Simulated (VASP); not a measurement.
# Si2Sn (I4/mmm) in VASP: single point with PBE

Aim: the single point of Si2Sn with PBE.

Program: VASP 6.6.1. These are calculated values, not measurements. Logs are shortened: lines on timing, memory, paths and dates and some standing lists are left out, and cuts for length are marked.

## (1) The cell of the first run

The structure is tetragonal, space group I4/mmm (No. 139). The conventional cell has a = 3.367 Å, b = 3.367 Å, c = 10.467 Å, α = 90.00°, β = 90.00°, γ = 90.00°. Si (site symmetry 4mm) has 8 Si at 2.53 to 3.37 Å and 5 Sn at 3.04 to 3.23 Å within 3.4 Å. Within 4.0 Å of Sn (site symmetry 4/mmm) lie 10 Si at 3.04 to 3.23 Å and 4 Sn at 3.37 Å.

The cell was generated, and may not be a known phase.

## (2) Single point, PBE

The input, INCAR:

```
PREC = Accurate ; ENCUT = 500
EDIFF = 1E-6 ; ISMEAR = 0
SIGMA = 0.2 ; LREAL = False
LASPH = True ; NELM = 120
ALGO = Normal ; ISIF = 2
LWAVE = False ; LCHARG = False
GGA = PE ; NBANDS = 18
GGA_COMPAT = False
```

The input, KPOINTS:

```
regular mesh
0
Gamma
  8 8 8
```

The input, POSCAR:

```
Si2Sn
1.0
   -1.6833619678      1.6833619678      5.2336936443
    1.6833619678     -1.6833619678      5.2336936443
    1.6833619678      1.6833619678     -5.2336936443
Si Sn
2 1
Direct
    0.2908224400      0.2908224400      0.0000000000
    0.7091775600      0.7091775600      0.0000000000
    0.0000000000      0.0000000000      0.0000000000
```

Potentials or basis: VASP PAW PBE potentials, release 64 (Si, Sn_d).

Started as:

```
> cat potpaw_PBE.64/Si/POTCAR potpaw_PBE.64/Sn_d/POTCAR > POTCAR
> mpirun -np 1 vasp_std > vasp.out
```

OUTCAR:

```text
PREC = Accurate
   ENCUT = 500
   EDIFF = 1E-6
   ISMEAR = 0
   LREAL = False
   LASPH = True
   NELM = 120
   ISIF = 2
   GGA = PE

 ion  position               nearest neighbor table
   1  0.291  0.291  0.000-   2 2.53   2 2.53   2 2.53   2 2.53   3 3.04   3 3.23   3 3.23   3 3.23
                             3 3.23
   2  0.709  0.709  0.000-   1 2.53   1 2.53   1 2.53   1 2.53   3 3.04   3 3.23   3 3.23   3 3.23
                             3 3.23
   3  0.000  0.000  0.000-   1 3.04   2 3.04   2 3.23   1 3.23   2 3.23   2 3.23   2 3.23   1 3.23
                             1 3.23   1 3.23

  LATTYP: Found a body centered tetragonal cell.
 ALAT       =     3.3667239356
 C/A-ratio  =     3.1090720501

  Lattice vectors:

 A1 = (  -1.6833619678,   1.6833619678,   5.2336936443)
 A2 = (   1.6833619678,  -1.6833619678,   5.2336936443)
 A3 = (   1.6833619678,   1.6833619678,  -5.2336936443)

Analysis of symmetry for initial positions (statically):
=====================================================================
 Subroutine PRICEL returns:
 Original cell was already a primitive cell.

 Routine SETGRP: Setting up the symmetry group for a
 body centered tetragonal supercell.

 Subroutine GETGRP returns: Found 16 space group operations
 (whereof 16 operations were pure point group operations)
 out of a pool of 16 trial point group operations.

The static configuration has the point symmetry D_4h.

Analysis of symmetry for dynamics (positions and initial velocities):
=====================================================================
 Subroutine PRICEL returns:
 Original cell was already a primitive cell.

 Routine SETGRP: Setting up the symmetry group for a
 body centered tetragonal supercell.

 Subroutine GETGRP returns: Found 16 space group operations
 (whereof 16 operations were pure point group operations)
 out of a pool of 16 trial point group operations.

The dynamic configuration has the point symmetry D_4h.

 Subroutine INISYM returns: Found 16 space group operations
 (whereof 16 operations are pure point group operations),
 and found     1 'primitive' translations

----------------------------------------------------------------------------------------

                                     Primitive cell

  volume of cell :      59.3230
[... 88 lines left out ...]
   LASPH  =      T    aspherical Exc in radial PAW
   ENCUT  =  500.0 eV  36.75 Ry    6.06 a.u.  10.48 10.48 10.48*2*pi/ulx,y,z
   NELM   =    120;   NELMIN=  2; NELMDL= -5     # of ELM steps
   EDIFF  = 0.1E-05   stopping-criterion for ELM
   LREAL  =      F    real-space projection
   EDIFFG = 0.1E-04   stopping-criterion for IOM
   NSW    =      0    number of steps for IOM
   IBRION =     -1    ionic relax: 0-MD 1-quasi-New 2-CG
   NFREE  =      0    steps in history (QN), initial steepest desc. (CG)
   ISIF   =      2    stress and relaxation
   ISYM   =      2    0-nonsym 1-usesym 2-fastsym
   POTIM  = 0.5000    time-step for ionic-motion
   TEBEG  =    0.0;   TEEND  =   0.0 temperature during run
   PSTRESS=    0.0 pullay stress
   NELECT =      22.0000    total number of electrons
   NUPDOWN=      -1.0000    fix difference up-down
   EMIN   =  10.00;   EMAX   =-10.00  energy-range for DOS
   EFERMI =   0.00;   METHOD = LEGACY
   ISMEAR =     0;   SIGMA  =   0.20  broadening in eV -4-tet -1-fermi 0-gaus
   EFERMI_NEDOS =   21; number of points for ismear=-14 and -15
   IALGO  =     38    algorithm
   IMIX   =      4    mixing-type and parameters
     AMIX     =   0.40;   BMIX     =  1.00
     AMIX_MAG =   1.60;   BMIX_MAG =  1.00
  volume/ion in A,a.u.               =      19.77       133.44
  Fermi-wavevector in a.u.,A,eV,Ry     =   1.176182  2.222662 18.822363  1.383405
  Thomas-Fermi vector in A             =   2.312550
   LORBIT       =      0    0 simple, 1 ext, 2 COOP (PROOUT), +10 PAW based schemes
   GGA     = PE    functional components
   LHFCALC =     F    Hartree Fock is set to
   AEXX    =    0.0000 exact exchange contribution
   IVDW    =     0    specifies the selected vdW correction
   LEPSILON=     F    determine dielectric tensor
   LRPA    =     F    only Hartree local field effects (RPA)
 non-spin polarized calculation
 Gauss-broadening in eV      SIGMA  =   0.20
  energy-cutoff  :      500.00
  volume of cell :       59.32
 maximum number of plane-waves:      1527
 NGX is ok and might be reduce to    42

 number of electron      22.0000000 magnetization

 Free energy of the ion-electron system (eV)
  ---------------------------------------------------
  ext. energy  EPLUGINS =         0.00000000
  ---------------------------------------------------
  free energy    TOTEN  =       -13.51993052 eV

  energy without entropy =      -13.48782887  energy(sigma->0) =      -13.50387969

 E-fermi :   8.2991     XC(G=0): -10.5635

 val. band max:        8.2825855058   @ k =   0.3750   0.2500   0.1250
 cond. band min:       8.2992318869   @ k =   0.2500   0.0000  -0.0000
 fundamental gap:      0.0166463811
 Fermi energy:         8.2991069199

 k-point     1 :       0.0000    0.0000    0.0000
  band No.  band energies     occupation
      1     -13.2875      2.00000
      2     -13.2303      2.00000
      3     -13.1512      2.00000
      4     -13.1512      2.00000
      5     -13.1233      2.00000
      6      -4.2964      2.00000
[... 481 lines left out ...]
      5     -13.1095      2.00000
      6      -0.1702      2.00000
[... 10 lines left out ...]
     17      14.8471      0.00000
     18      17.1736      0.00000

 [... further k-points ...]

------------------------ aborting loop because EDIFF is reached ----------------------------------------

  FORCE on cell =-STRESS in cart. coord.  units (eV):
  Direction    XX          YY          ZZ          XY          YZ          ZX
  --------------------------------------------------------------------------------------
  -------------------------------------------------------------------------------------
  Total       -0.0824852     -0.0824852     -0.1445934      0.0000000     -0.0000000      0.0000000
  in kB       -2.2277340     -2.2277340     -3.9051312      0.0000000     -0.0000000      0.0000000
  external PRESSURE =      -2.7868664 kB  Pullay stress =       0.0000000 kB

 VOLUME and BASIS-vectors are now :
 -----------------------------------------------------------------------------
  energy-cutoff  :      500.00
  volume of cell :       59.32
      direct lattice vectors                 reciprocal lattice vectors
    -1.683361968  1.683361968  5.233693644     0.000000000  0.297024650  0.095534824
     1.683361968 -1.683361968  5.233693644     0.297024650  0.000000000  0.095534824
     1.683361968  1.683361968 -5.233693644     0.297024650  0.297024650  0.000000000

 POSITION                                       TOTAL-FORCE (eV/Angst)
 -----------------------------------------------------------------------------------
      0.00000      0.00000      3.04415        -0.000000     -0.000000     -0.046332
      0.00000      0.00000      7.42324        -0.000000     -0.000000      0.046332
      0.00000      0.00000      0.00000         0.000000      0.000000     -0.000000
 -----------------------------------------------------------------------------------
    total drift:                               -0.000000      0.000000     -0.000000

  FREE ENERGIE OF THE ION-ELECTRON SYSTEM (eV)
  ---------------------------------------------------
  free  energy   TOTEN  =       -13.5199305171 eV

  energy  without entropy=      -13.4878288680  energy(sigma->0) =      -13.50387969
```

OSZICAR:

```text
N       E                     dE             d eps       ncg     rms          rms(c)
DAV:   1     0.125522872573E+03    0.12552E+03   -0.10165E+04  2162   0.141E+03
DAV:   2    -0.274295877021E+01   -0.12827E+03   -0.12439E+03  2244   0.340E+02
DAV:   3    -0.135609863867E+02   -0.10818E+02   -0.10605E+02  2714   0.847E+01
DAV:   4    -0.138465430784E+02   -0.28556E+00   -0.28486E+00  2620   0.134E+01
DAV:   5    -0.138548037067E+02   -0.82606E-02   -0.82597E-02  2828   0.236E+00    0.402E+00
DAV:   6    -0.135319372840E+02    0.32287E+00   -0.83064E-01  2690   0.583E+00    0.216E+00
DAV:   7    -0.135237739426E+02    0.81633E-02   -0.74192E-02  2430   0.123E+00    0.985E-01
DAV:   8    -0.135201254660E+02    0.36485E-02   -0.86713E-03  2386   0.576E-01    0.130E-01
DAV:   9    -0.135199411539E+02    0.18431E-03   -0.13643E-03  2790   0.240E-01    0.810E-02
DAV:  10    -0.135199362496E+02    0.49043E-05   -0.24943E-04  2448   0.891E-02    0.256E-02
DAV:  11    -0.135199302687E+02    0.59808E-05   -0.38688E-05  2416   0.323E-02    0.109E-02
DAV:  12    -0.135199305171E+02   -0.24837E-06   -0.45567E-06  2528   0.149E-02
   1 F= -.13519931E+02 E0= -.13503880E+02  d E =-.321016E-01
```

Wall time 99 s (1 thread of Intel Xeon 8481C, shared host); peak memory 0.28 GiB.

Results:

```
Free energy            : -13.5199 eV
Pressure               : -0.3 GPa
Largest force          : 0.046 eV/Å
Band gap on the k mesh : zero (bands 11 and 12 overlap by 3.94 eV)
```

Forces in eV/Å, atoms in the order of the input:
```
Si   0.000  0.000 -0.046
Si   0.000  0.000  0.046
Sn   0.000  0.000  0.000
```

Levels at points of the mesh, in eV from the Fermi level:
| k point | band 8 | band 9 | band 10 | band 11 | band 12 | band 13 | band 14 | band 15 |
| --- | --- | --- | --- | --- | --- | --- | --- | --- |
| (0.00, 0.00, 0.00) | -6.01 | -0.66 | -0.66 | 0.63 | 2.91 | 2.96 | 2.96 | 3.04 |
| (0.50, 0.00, 0.00) | -6.28 | -4.71 | -0.52 | 0.04 | 2.00 | 2.11 | 4.16 | 4.84 |
| (0.50, 0.50, 0.00) | -5.62 | -5.11 | -4.12 | -2.45 | -0.68 | -0.27 | 0.29 | 1.95 |
| (0.50, 0.50, 0.50) | -1.01 | -1.01 | -0.91 | -0.03 | 1.46 | 2.83 | 4.68 | 5.13 |

Caveat: spin-orbit coupling is left out, which moves the levels of the heavy elements.
